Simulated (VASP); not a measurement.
# BC23 (a cell with a defect) in VASP: relaxation of the atoms with PBEsol

Aim: the relaxation of the atoms of BC23 (a cell with a defect) with PBEsol.

Everything below comes from runs of VASP 6.6.1. Logs are shortened: lines on timing, memory, paths and dates and some standing lists are left out, and cuts for length are marked.

### Step 1. The cell of the first run

The cell holds a defect, 24 atoms: a = 5.026 Å, b = 5.026 Å, c = 7.539 Å, α = 60.00°, β = 60.00°, γ = 60.00°.

### Step 2. Relaxation of the atoms, PBEsol

The input, INCAR:

```
SYSTEM = BC23
ALGO     = Normal         ! electronic algorithm
EDIFF    = 1E-7           ! SCF threshold, eV
EDIFFG   = -0.03          ! ionic threshold
ENCUT    = 520            ! plane-wave cutoff, eV
GGA      = PS             ! functional
GGA_COMPAT= .False.      
IBRION   = 2              ! ionic algorithm
ISIF     = 2              ! what is computed and relaxed
ISMEAR   = -1             ! smearing method
ISYM     = 0            
LASPH    = .True.         ! aspherical terms in the spheres
LCHARG   = .False.        ! write CHGCAR
LREAL    = .False.        ! projectors in reciprocal space
LWAVE    = .False.        ! write WAVECAR
NELECT   = 96.0         
NELM     = 120            ! most SCF steps
NELMIN   = 4            
NSW      = 100            ! ionic steps
PREC     = Accurate       ! precision mode
SIGMA    = 0.05           ! smearing width, eV
```

The input, KPOINTS:

```
Automatic mesh
0
Gamma
  1 1 1
  0.25 0.25 0.25
```

The input, POSCAR:

```
BC23
1.0
    0.0000000000      3.5538030000      3.5538030000
    3.5538030000      0.0000000000      3.5538030000
    5.3307040000      5.3307040000      0.0000000000
C B
23 1
Direct
    0.9979780000      0.0037830000      0.0009120000
    0.0023080000      0.0012200000      0.6631270000
    0.4991030000      0.4890970000      0.3386110000
    0.1241440000      0.1268310000      0.0826940000
    0.1217570000      0.1265980000      0.7535300000
    0.9992600000      0.0003040000      0.3304860000
    0.4957130000      0.5042310000      0.9980930000
    0.5013690000      0.4971540000      0.6726600000
    0.1285950000      0.1238130000      0.4177130000
    0.6216510000      0.6278810000      0.0831100000
    0.6159990000      0.6319120000      0.7436720000
    0.9868840000      0.5031300000      0.0041250000
    0.4987000000      0.9905340000      0.3311010000
    0.9986590000      0.5010750000      0.6622330000
    0.1211550000      0.6341750000      0.0834080000
    0.6223770000      0.1343090000      0.4149090000
    0.1239040000      0.6187850000      0.7515050000
    0.5032310000      0.9964990000      0.0017800000
    0.0061830000      0.4923010000      0.3338220000
    0.4956410000      0.0012330000      0.6667140000
    0.6198610000      0.1319300000      0.0820260000
    0.1228080000      0.6308140000      0.4149550000
    0.6300660000      0.1274620000      0.7498240000
    0.6199120000      0.6303100000      0.4128350000
```

Potentials or basis: VASP PAW PBE potentials, release 64 (C, B).

Run with:

```sh
$ cat potpaw_PBE.64/C/POTCAR potpaw_PBE.64/B/POTCAR > POTCAR
$ mpirun -np 1 vasp_std > vasp.out
```

OUTCAR:

```text
SYSTEM = BC23
   EDIFF = 1E-7
   EDIFFG = -0.03
   ENCUT = 520
   GGA = PS
   IBRION = 2
   ISIF = 2
   ISMEAR = -1
   ISYM = 0
   LASPH = .True.
   LREAL = .False.
   NELECT = 96.0
   NELM = 120
   NELMIN = 4
   NSW = 100
   PREC = Accurate

 ion  position               nearest neighbor table
   1  0.998  0.004  0.001-  15 1.52   5 1.52   4 1.53  21 1.55
   2  0.002  0.001  0.663-   9 1.51  23 1.53   5 1.56  17 1.57
   3  0.499  0.489  0.339-  16 1.46  24 1.53  22 1.55  10 1.57
   4  0.124  0.127  0.083-   6 1.53   1 1.53  12 1.55  18 1.56
   5  0.122  0.127  0.754-   1 1.52  20 1.53  14 1.54   2 1.56
   6  0.999  0.000  0.330-  22 1.52   4 1.53  16 1.55   9 1.57
[... 16 lines left out ...]
  23  0.630  0.127  0.750-   8 1.52   2 1.53  18 1.55  20 1.58
  24  0.620  0.630  0.413-  13 1.48   3 1.53  19 1.59   8 1.60

IMPORTANT INFORMATION: All symmetrisations will be switched off!
NOSYMM: (Re-)initialisation of all symmetry stuff for point group C_1.

----------------------------------------------------------------------------------------

                                     Primitive cell

  volume of cell :     134.6484

  direct lattice vectors                    reciprocal lattice vectors
     0.000000000  3.553803000  3.553803000    -0.140694349  0.140694349  0.140694349
     3.553803000  0.000000000  3.553803000     0.140694349 -0.140694349  0.140694349
     5.330704000  5.330704000  0.000000000     0.093796242  0.093796242 -0.093796242

  length of vectors
     5.025836401  5.025836401  7.538753894     0.243689761  0.243689761  0.162459856

  position of ions in fractional coordinates (direct lattice)
     0.997978000  0.003783000  0.000912000
     0.002308000  0.001220000  0.663127000
     0.499103000  0.489097000  0.338611000
     0.124144000  0.126831000  0.082694000
     0.121757000  0.126598000  0.753530000
     0.999260000  0.000304000  0.330486000
[... 16 lines left out ...]
     0.630066000  0.127462000  0.749824000
     0.619912000  0.630310000  0.412835000

  ion indices of the primitive-cell ions
   primitive index   ion index
                 1           1
                 2           2
                 3           3
                 4           4
                 5           5
                 6           6
[... 16 lines left out ...]
                23          23
                24          24

----------------------------------------------------------------------------------------

 KPOINTS: Automatic mesh

Automatic generation of k-mesh.
 Grid dimensions read from file:
 generate k-points for:    1    1    1

 Generating k-lattice:

  Cartesian coordinates                     Fractional coordinates (reciprocal lattice)
    -0.140694349  0.140694349  0.140694349     1.000000000  0.000000000  0.000000000
     0.140694349 -0.140694349  0.140694349     0.000000000  1.000000000  0.000000000
     0.093796242  0.093796242 -0.093796242     0.000000000  0.000000000  1.000000000

  Length of vectors
     0.243689761  0.243689761  0.162459856

  Shift w.r.t. Gamma in fractional coordinates (k-lattice)
     0.250000000  0.250000000  0.250000000

 Subroutine IBZKPT returns following result:
 ===========================================

 Found      1 irreducible k-points:

 Following reciprocal coordinates:
            Coordinates               Weight
  0.250000  0.250000  0.250000      2.000000
   k-points           NKPTS =      1   k-points in BZ     NKDIM =      1   number of bands    NBANDS=     61
   number of dos      NEDOS =    301   number of ions     NIONS =     24
   total plane-waves  NPLWV =  89600
   dimension x,y,z NGX =    40 NGY =   40 NGZ =   56
   dimension x,y,z NGXF=    80 NGYF=   80 NGZF=  112
   ions per type =              23   1
   NGX,Y,Z   is equivalent  to a cutoff of  13.23, 13.23, 12.35 a.u.
   NGXF,Y,Z  is equivalent  to a cutoff of  26.46, 26.46, 24.70 a.u.
 SYSTEM =  BC23
   PREC   = accura    normal or accurate (medium, high low for compatibility)
   ISTART =      0    job   : 0-new  1-cont  2-samecut
   ICHARG =      2    charge: 1-file 2-atom 10-const
   ISPIN  =      1    spin polarized calculation?
   LNONCOLLINEAR =      F non collinear calculations
   LSORBIT =      F    spin-orbit coupling
   LASPH  =      T    aspherical Exc in radial PAW
   ENCUT  =  520.0 eV  38.22 Ry    6.18 a.u.   9.34  9.34 14.02*2*pi/ulx,y,z
   NELM   =    120;   NELMIN=  4; NELMDL= -5     # of ELM steps
   EDIFF  = 0.1E-06   stopping-criterion for ELM
   LREAL  =      F    real-space projection
   EDIFFG = -.3E-01   stopping-criterion for IOM
   NSW    =    100    number of steps for IOM
   IBRION =      2    ionic relax: 0-MD 1-quasi-New 2-CG
   NFREE  =      1    steps in history (QN), initial steepest desc. (CG)
   ISIF   =      2    stress and relaxation
   ISYM   =      0    0-nonsym 1-usesym 2-fastsym
   POTIM  = 0.5000    time-step for ionic-motion
   TEBEG  =    0.0;   TEEND  =   0.0 temperature during run
   PSTRESS=    0.0 pullay stress
   NELECT =      96.0000    total number of electrons
   NUPDOWN=      -1.0000    fix difference up-down
   EMIN   =  10.00;   EMAX   =-10.00  energy-range for DOS
   EFERMI =   0.00;   METHOD = LEGACY
   ISMEAR =    -1;   SIGMA  =   0.05  broadening in eV -4-tet -1-fermi 0-gaus
   EFERMI_NEDOS =   21; number of points for ismear=-14 and -15
   IALGO  =     38    algorithm
   IMIX   =      4    mixing-type and parameters
     AMIX     =   0.40;   BMIX     =  1.00
     AMIX_MAG =   1.60;   BMIX_MAG =  1.00
  volume/ion in A,a.u.               =       5.61        37.86
  Fermi-wavevector in a.u.,A,eV,Ry     =   1.462508  2.763739 29.101892  2.138929
  Thomas-Fermi vector in A             =   2.578713
   LORBIT       =      0    0 simple, 1 ext, 2 COOP (PROOUT), +10 PAW based schemes
   GGA     = PS    functional components
   LHFCALC =     F    Hartree Fock is set to
   AEXX    =    0.0000 exact exchange contribution
   IVDW    =     0    specifies the selected vdW correction
   LEPSILON=     F    determine dielectric tensor
   LRPA    =     F    only Hartree local field effects (RPA)
 conjugate gradient relaxation of ions
 non-spin polarized calculation
  energy-cutoff  :      520.00
  volume of cell :      134.65
 maximum number of plane-waves:      3640
 NGX is ok and might be reduce to    40

--------------------------------------- Ionic step        1  -------------------------------------------

 number of electron      96.0000000 magnetization

 Free energy of the ion-electron system (eV)
  ---------------------------------------------------
  ext. energy  EPLUGINS =         0.00000000
  ---------------------------------------------------
  free energy    TOTEN  =      -211.28386880 eV

  energy without entropy =     -211.28386880  energy(sigma->0) =     -211.28386880

------------------------ aborting loop because EDIFF is reached ----------------------------------------

  FORCE on cell =-STRESS in cart. coord.  units (eV):
  Direction    XX          YY          ZZ          XY          YZ          ZX
  --------------------------------------------------------------------------------------
  -------------------------------------------------------------------------------------
  Total       24.6098053     24.2340808     23.8482237    -16.7201620      4.1907140      7.8908052
  in kB      292.8313016    288.3605669    283.7692661   -198.9526832     49.8651741     93.8924429
  external PRESSURE =     288.3203782 kB  Pullay stress =       0.0000000 kB
[... 155 lines left out ...]
  FREE ENERGIE OF THE ION-ELECTRON SYSTEM (eV)
  ---------------------------------------------------
  free  energy   TOTEN  =      -211.9061274723 eV

  energy  without entropy=     -211.9061274722  energy(sigma->0) =     -211.90612747

[... ionic steps 4 to 11 ...]

--------------------------------------- Ionic step       12  -------------------------------------------

 number of electron      95.9999997 magnetization

------------------------ aborting loop because EDIFF is reached ----------------------------------------

  FORCE on cell =-STRESS in cart. coord.  units (eV):
  Direction    XX          YY          ZZ          XY          YZ          ZX
  --------------------------------------------------------------------------------------
  -------------------------------------------------------------------------------------
  Total       23.7534945     23.7526479     22.7865937    -15.9726498      4.8365569      4.8360846
  in kB      282.6420863    282.6320123    271.1369630   -190.0580590     57.5500390     57.5444186
  external PRESSURE =     278.8036872 kB  Pullay stress =       0.0000000 kB
[... 101 lines left out ...]
  energy  without entropy=     -211.9874363913  energy(sigma->0) =     -211.98743639

--------------------------------------- Ionic step       14  -------------------------------------------

 number of electron      95.9999997 magnetization

 Free energy of the ion-electron system (eV)
  ---------------------------------------------------
  ext. energy  EPLUGINS =         0.00000000
  ---------------------------------------------------
  free energy    TOTEN  =      -211.98754969 eV

  energy without entropy =     -211.98754969  energy(sigma->0) =     -211.98754969

 E-fermi :  10.8101     XC(G=0): -13.5009

 val. band max:        9.6016426628   @ k =   0.2500   0.2500   0.2500
 cond. band min:      14.3103464757   @ k =   0.2500   0.2500   0.2500
 fundamental gap:      4.7087038129
 Fermi energy:        10.8100837185

 k-point     1 :       0.2500    0.2500    0.2500
  band No.  band energies     occupation
      1     -11.4780      2.00000
      2      -8.5752      2.00000
      3      -8.5078      2.00000
      4      -8.1568      2.00000
      5      -6.5546      2.00000
      6      -6.5428      2.00000
[... 52 lines left out ...]
     59      17.0849      0.00000
     60      17.4253      0.00000
 [bands above 60 left out]

------------------------ aborting loop because EDIFF is reached ----------------------------------------

  FORCE on cell =-STRESS in cart. coord.  units (eV):
  Direction    XX          YY          ZZ          XY          YZ          ZX
  --------------------------------------------------------------------------------------
  -------------------------------------------------------------------------------------
  Total       23.7613205     23.7596513     22.7814494    -15.9562221      4.8105073      4.8212392
  in kB      282.7352076    282.7153457    271.0757522   -189.8625865     57.2400753     57.3677735
  external PRESSURE =     278.8421019 kB  Pullay stress =       0.0000000 kB
[... 39 lines left out ...]
  FREE ENERGIE OF THE ION-ELECTRON SYSTEM (eV)
  ---------------------------------------------------
  free  energy   TOTEN  =      -211.9875496886 eV

  energy  without entropy=     -211.9875496886  energy(sigma->0) =     -211.98754969

 reached required accuracy - stopping structural energy minimisation
```

Wall time 5.2 min (1 thread of Intel Xeon 8481C, shared host); peak memory 0.27 GiB.

What came out:

* Free energy: -211.9875 eV
* Energy gained by relaxing: 29.3 meV/atom
* Ionic steps: 14
* Largest force after relaxing: 0.028 eV/Å

Forces in eV/Å, atoms in the order of the input:
```
C    0.005  0.014 -0.003
C    0.006  0.010 -0.016
C    0.009 -0.004  0.004
C   -0.013 -0.004  0.003
C   -0.002 -0.018  0.010
C    0.021 -0.002 -0.011
C    0.005  0.009 -0.017
C   -0.008  0.009 -0.004
C   -0.022  0.007  0.016
C   -0.008 -0.006  0.010
C    0.009 -0.011  0.000
C   -0.006  0.008 -0.006
C    0.016 -0.006  0.001
C    0.009  0.008 -0.004
C   -0.004 -0.010  0.008
C   -0.006 -0.003  0.010
C    0.000 -0.002  0.008
C    0.000  0.008  0.002
C    0.018 -0.020  0.002
C   -0.006  0.003 -0.006
C   -0.004 -0.010  0.001
C   -0.005  0.001 -0.003
C    0.002  0.008 -0.001
B   -0.016  0.009 -0.003
```

The path:
| step | energy change (eV) | largest force (eV/Å) | pressure (GPa) |
| --- | --- | --- | --- |
| 1 | 0.0000 | 4.1723 | 28.83 |
| 2 | 2.9173 | 7.5546 | 34.57 |
| 3 | -0.6223 | 1.0031 | 27.95 |
| 4 | -0.5701 | 1.6831 | 28.18 |
| 5 | -0.6814 | 0.4155 | 27.90 |
| 6 | -0.6940 | 0.2970 | 27.88 |
| 7 | -0.6965 | 0.2108 | 27.88 |
| 8 | -0.7011 | 0.1477 | 27.90 |
| 9 | -0.7016 | 0.1007 | 27.90 |
| 10 | -0.7029 | 0.0940 | 27.88 |
| 11 | -0.7031 | 0.0603 | 27.88 |
| 12 | -0.7036 | 0.0433 | 27.88 |
| 13 | -0.7036 | 0.0400 | 27.88 |
| 14 | -0.7037 | 0.0283 | 27.88 |

Final structure:
```cif
data_structure
_symmetry_space_group_name_H-M 'P 1'
_symmetry_Int_Tables_number 1
_cell_length_a 5.0258
_cell_length_b 5.0258
_cell_length_c 7.5388
_cell_angle_alpha 60.000
_cell_angle_beta 60.000
_cell_angle_gamma 60.000
_cell_volume 134.65
loop_
_atom_site_label
_atom_site_type_symbol
_atom_site_fract_x
_atom_site_fract_y
_atom_site_fract_z
_atom_site_occupancy
C1 C 0.99734 0.00025 0.99956 1
C2 C 0.99788 0.00080 0.66520 1
C3 C 0.49616 0.49882 0.33154 1
C4 C 0.12325 0.12628 0.08431 1
C5 C 0.12370 0.12640 0.75015 1
C6 C 0.99743 0.00008 0.33295 1
C7 C 0.50046 0.50331 0.99564 1
C8 C 0.49400 0.49704 0.67268 1
C9 C 0.12556 0.12842 0.41539 1
C10 C 0.62155 0.62452 0.08584 1
C11 C 0.62336 0.62605 0.75055 1
C12 C 0.99545 0.50127 0.00044 1
C13 C 0.49509 0.00712 0.33090 1
C14 C 0.99852 0.50085 0.66471 1
C15 C 0.12620 0.62520 0.08350 1
C16 C 0.62146 0.12938 0.41524 1
C17 C 0.12321 0.62493 0.75241 1
C18 C 0.49820 0.99848 0.00042 1
C19 C 0.00445 0.49775 0.33094 1
C20 C 0.49810 0.00128 0.66475 1
C21 C 0.62237 0.12907 0.08347 1
C22 C 0.12675 0.62421 0.41520 1
C23 C 0.62201 0.12622 0.75235 1
B1 B 0.62478 0.62765 0.41570 1
```

Caveat: the k points lie up to 1.53 Å⁻¹ apart, too coarse for converged energies, forces and pressures; the cell carries a net charge on a neutralising background, which shifts energy and pressure; the cell is charged against a uniform background, so pressure and absolute levels hang on convention; the PAW data sets were made with another functional, which shifts forces and pressure a little.
